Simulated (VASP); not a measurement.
The system is TaC.

```
Ta C
1.0
     0.00000    2.22300    2.22300
     2.22300    0.00000    2.22300
     2.22300    2.22300    0.00000
Ta C
1 1
Direct
  0.00000 0.00000 0.00000
  0.50000 0.50000 0.50000
```

Base run:

* Program: VASP 6.6.1
* Functional: PBE
* Potentials or basis: VASP PAW PBE potentials, release 64 (Ta_pv, C)
* Cutoff: 600 eV
* k mesh: 10 × 10 × 10
* Occupations: gaussian, width 0.019 eV
* Spin: no spin polarisation

Its results: band gap on the k mesh zero (an odd number of electrons rules out a gap without spin polarisation); pressure 7.2 GPa.

Q: The run is repeated on the same cell with these changes: functional from PBE to revPBE; occupations from gaussian, width 0.019 eV to fermi-dirac, width 0.05 eV. What comes out?

A: Band gap on the k mesh zero (an odd number of electrons rules out a gap without spin polarisation); pressure 10.3 GPa.

Caveats: the cell stands under pressure; spin-orbit coupling is left out, which moves the levels of the heavy elements; the PAW data sets were made with another functional, which shifts forces and pressure a little (at least some runs).

Wall-clock times with 2 atoms in the input: revPBE single point, 12 s on one MPI rank of Intel Xeon Platinum 8488C (Sapphire Rapids); PBE single point, 30 s on one MPI rank of Intel Xeon 8259CL. The times give a sense of scale, and aren't a controlled comparison. The hosts were shared with other jobs, which can slow a run.
